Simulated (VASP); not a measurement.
# Y (Fd-3m) in VASP: single point with PBEsol

Aim: the single point of Y with PBEsol.

Everything below comes from runs of VASP 6.6.1. Logs are shortened: lines on timing, memory, paths and dates and some standing lists are left out, and cuts for length are marked.

## Step 1: The cell of the first run

The structure is cubic, space group Fd-3m (No. 227). Conventional cell: a = 6.746 Å, b = 6.746 Å, c = 6.746 Å, α = 90.00°, β = 90.00°, γ = 90.00°. Within 3.8 Å of Y (site symmetry -43m) lie 4 Y at 2.92 Å.

This isn't the form of Y at room conditions, which is hcp.

## Step 2: Single point, PBEsol

The input, INCAR:

```
PREC = Accurate
ENCUT = 500
EDIFF = 1E-6
ISMEAR = -1
SIGMA = 0.05
LREAL = False
LASPH = True
NELM = 120
ALGO = Normal
ISIF = 2
LWAVE = False
LCHARG = False
GGA = PS
NBANDS = 18
GGA_COMPAT = False
```

The input, KPOINTS:

```
Automatic mesh
0
Gamma
  6 6 6
```

The input, POSCAR:

```
Y
1.0
    0.0000000000      3.3729734069      3.3729734069
    3.3729734069      0.0000000000      3.3729734069
    3.3729734069      3.3729734069      0.0000000000
Y
2
Direct
    0.0000000000      0.0000000000      0.0000000000
    0.2500000000      0.2500000000      0.2500000000
```

Potentials or basis: VASP PAW PBE potentials, release 64 (Y_sv).

Launch:

```bash
$ cat potpaw_PBE.64/Y_sv/POTCAR > POTCAR
$ mpirun -np 1 vasp_std > vasp.out
```

OUTCAR:

```text
PREC = Accurate
   ENCUT = 500
   EDIFF = 1E-6
   ISMEAR = -1
   LREAL = False
   LASPH = True
   NELM = 120
   ISIF = 2
   GGA = PS

 ion  position               nearest neighbor table
   1  0.000  0.000  0.000-   2 2.92   2 2.92   2 2.92   2 2.92
   2  0.250  0.250  0.250-   1 2.92   1 2.92   1 2.92   1 2.92

  LATTYP: Found a face centered cubic cell.
 ALAT       =     6.7459468138

  Lattice vectors:

 A1 = (   0.0000000000,   3.3729734069,   3.3729734069)
 A2 = (   3.3729734069,   0.0000000000,   3.3729734069)
 A3 = (   3.3729734069,   3.3729734069,   0.0000000000)

Analysis of symmetry for initial positions (statically):
=====================================================================
 Subroutine PRICEL returns:
 Original cell was already a primitive cell.

 Routine SETGRP: Setting up the symmetry group for a
 face centered cubic supercell.

 Subroutine GETGRP returns: Found 48 space group operations
 (whereof 24 operations were pure point group operations)
 out of a pool of 48 trial point group operations.

The static configuration has the point symmetry T_d .
 The point group associated with its full space group is O_h .

Analysis of symmetry for dynamics (positions and initial velocities):
=====================================================================
 Subroutine PRICEL returns:
 Original cell was already a primitive cell.

 Routine SETGRP: Setting up the symmetry group for a
 face centered cubic supercell.

 Subroutine GETGRP returns: Found 48 space group operations
 (whereof 24 operations were pure point group operations)
 out of a pool of 48 trial point group operations.

The dynamic configuration has the point symmetry T_d .
 The point group associated with its full space group is O_h .

 Subroutine INISYM returns: Found 48 space group operations
 (whereof 24 operations are pure point group operations),
 and found     1 'primitive' translations

----------------------------------------------------------------------------------------

                                     Primitive cell

  volume of cell :      76.7483

  direct lattice vectors                    reciprocal lattice vectors
     0.000000000  3.372973407  3.372973407    -0.148237160  0.148237160  0.148237160
[... 71 lines left out ...]
   ISPIN  =      1    spin polarized calculation?
   LNONCOLLINEAR =      F non collinear calculations
   LSORBIT =      F    spin-orbit coupling
   LASPH  =      T    aspherical Exc in radial PAW
   ENCUT  =  500.0 eV  36.75 Ry    6.06 a.u.   8.70  8.70  8.70*2*pi/ulx,y,z
   NELM   =    120;   NELMIN=  2; NELMDL= -5     # of ELM steps
   EDIFF  = 0.1E-05   stopping-criterion for ELM
   LREAL  =      F    real-space projection
   EDIFFG = 0.1E-04   stopping-criterion for IOM
   NSW    =      0    number of steps for IOM
   IBRION =     -1    ionic relax: 0-MD 1-quasi-New 2-CG
   NFREE  =      0    steps in history (QN), initial steepest desc. (CG)
   ISIF   =      2    stress and relaxation
   ISYM   =      2    0-nonsym 1-usesym 2-fastsym
   POTIM  = 0.5000    time-step for ionic-motion
   TEBEG  =    0.0;   TEEND  =   0.0 temperature during run
   PSTRESS=    0.0 pullay stress
   NELECT =      22.0000    total number of electrons
   NUPDOWN=      -1.0000    fix difference up-down
   EMIN   =  10.00;   EMAX   =-10.00  energy-range for DOS
   EFERMI =   0.00;   METHOD = LEGACY
   ISMEAR =    -1;   SIGMA  =   0.05  broadening in eV -4-tet -1-fermi 0-gaus
   EFERMI_NEDOS =   21; number of points for ismear=-14 and -15
   IALGO  =     38    algorithm
   IMIX   =      4    mixing-type and parameters
     AMIX     =   0.40;   BMIX     =  1.00
     AMIX_MAG =   1.60;   BMIX_MAG =  1.00
  volume/ion in A,a.u.               =      38.37       258.96
  Fermi-wavevector in a.u.,A,eV,Ry     =   1.079426  2.039819 15.852966  1.165160
  Thomas-Fermi vector in A             =   2.215391
   LORBIT       =      0    0 simple, 1 ext, 2 COOP (PROOUT), +10 PAW based schemes
   GGA     = PS    functional components
   LHFCALC =     F    Hartree Fock is set to
   AEXX    =    0.0000 exact exchange contribution
   IVDW    =     0    specifies the selected vdW correction
   LEPSILON=     F    determine dielectric tensor
   LRPA    =     F    only Hartree local field effects (RPA)
 non-spin polarized calculation
  energy-cutoff  :      500.00
  volume of cell :       76.75
 maximum number of plane-waves:      1964
   NGX = 17   NGY = 17   NGZ = 17

 number of electron      22.0000000 magnetization

 Free energy of the ion-electron system (eV)
  ---------------------------------------------------
  ext. energy  EPLUGINS =         0.00000000
  ---------------------------------------------------
  free energy    TOTEN  =        -9.66716580 eV

  energy without entropy =       -9.64898377  energy(sigma->0) =       -9.65807478

 E-fermi :   1.7591     XC(G=0):  -8.7453

 val. band max:        1.7146583685   @ k =   0.3333   0.3333   0.0000
 cond. band min:       1.8042786608   @ k =   0.5000   0.1667   0.0000
 fundamental gap:      0.0896202922
 Fermi energy:         1.7591358024

 k-point     1 :       0.0000    0.0000    0.0000
  band No.  band energies     occupation
      1     -41.3452      2.00000
      2     -40.9079      2.00000
      3     -21.6306      2.00000
      4     -21.6306      2.00000
      5     -21.6306      2.00000
      6     -20.8001      2.00000
[... 313 lines left out ...]
      5     -21.2226      2.00000
      6     -21.2226      2.00000
[... 10 lines left out ...]
     17       5.8056      0.00000
     18       5.8056      0.00000

------------------------ aborting loop because EDIFF is reached ----------------------------------------

  FORCE on cell =-STRESS in cart. coord.  units (eV):
  Direction    XX          YY          ZZ          XY          YZ          ZX
  --------------------------------------------------------------------------------------
  -------------------------------------------------------------------------------------
  Total       -0.0109553     -0.0109553     -0.0109553     -0.0000000      0.0000000     -0.0000000
  in kB       -0.2286995     -0.2286995     -0.2286995     -0.0000000      0.0000000     -0.0000000
  external PRESSURE =      -0.2286995 kB  Pullay stress =       0.0000000 kB

 VOLUME and BASIS-vectors are now :
 -----------------------------------------------------------------------------
  energy-cutoff  :      500.00
  volume of cell :       76.75
      direct lattice vectors                 reciprocal lattice vectors
     0.000000000  3.372973407  3.372973407    -0.148237160  0.148237160  0.148237160
     3.372973407  0.000000000  3.372973407     0.148237160 -0.148237160  0.148237160
     3.372973407  3.372973407  0.000000000     0.148237160  0.148237160 -0.148237160

 POSITION                                       TOTAL-FORCE (eV/Angst)
 -----------------------------------------------------------------------------------
      0.00000      0.00000      0.00000         0.000000      0.000000      0.000000
      1.68649      1.68649      1.68649        -0.000000     -0.000000     -0.000000
 -----------------------------------------------------------------------------------
    total drift:                                0.000000      0.000000      0.000000

  FREE ENERGIE OF THE ION-ELECTRON SYSTEM (eV)
  ---------------------------------------------------
  free  energy   TOTEN  =        -9.6671657966 eV

  energy  without entropy=       -9.6489837716  energy(sigma->0) =       -9.65807478
```

OSZICAR:

```text
N       E                     dE             d eps       ncg     rms          rms(c)
DAV:   1     0.833812986423E+02    0.83381E+02   -0.10901E+04   576   0.110E+03
DAV:   2    -0.356833791501E+01   -0.86950E+02   -0.85835E+02   708   0.245E+02
DAV:   3    -0.976117072741E+01   -0.61928E+01   -0.59011E+01  1050   0.377E+01
DAV:   4    -0.995824745992E+01   -0.19708E+00   -0.19640E+00   690   0.669E+00
DAV:   5    -0.996509846080E+01   -0.68510E-02   -0.68480E-02   800   0.993E-01    0.180E+01
DAV:   6    -0.966476509843E+01    0.30033E+00   -0.66331E-01   600   0.361E+00    0.104E+01
DAV:   7    -0.967095595180E+01   -0.61909E-02   -0.65766E-01   892   0.332E+00    0.167E+00
DAV:   8    -0.966765496018E+01    0.33010E-02   -0.96978E-02   708   0.168E+00    0.406E-01
DAV:   9    -0.966725988821E+01    0.39507E-03   -0.48604E-03   650   0.381E-01    0.174E-01
DAV:  10    -0.966716547476E+01    0.94413E-04   -0.10241E-03   768   0.225E-01    0.417E-02
DAV:  11    -0.966717481764E+01   -0.93429E-05   -0.10394E-04   834   0.552E-02    0.399E-02
DAV:  12    -0.966716610679E+01    0.87108E-05   -0.43828E-05   618   0.463E-02    0.102E-02
DAV:  13    -0.966716579657E+01    0.31022E-06   -0.22677E-06   662   0.957E-03
   1 F= -.96671658E+01 E0= -.96580748E+01  d E =-.181820E-01
```

Wall time 26 s (1 thread of Intel Xeon 8481C, shared host); peak memory 0.21 GiB.

What came out:

* Free energy: -9.6672 eV
* Pressure: 0.0 GPa
* Band gap on the k mesh: zero (bands 11 and 12 overlap by 0.47 eV)

Levels at points of the mesh, in eV from the Fermi level:
| k point | band 8 | band 9 | band 10 | band 11 | band 12 | band 13 | band 14 | band 15 |
| --- | --- | --- | --- | --- | --- | --- | --- | --- |
| (0.00, 0.00, 0.00) | -22.56 | -3.77 | -0.16 | -0.16 | 0.56 | 0.56 | 0.56 | 2.28 |
| (0.50, 0.00, 0.00) | -22.45 | -1.60 | -0.74 | -0.14 | -0.14 | 0.53 | 0.53 | 0.84 |
| (0.50, 0.50, 0.00) | -22.34 | -1.19 | -1.19 | 0.22 | 0.22 | 0.62 | 0.62 | 2.16 |

Caveat: the PAW data sets were made with another functional, which shifts forces and pressure a little.

The gap in the log of VASP goes by the Fermi energy; the results here count the filled bands.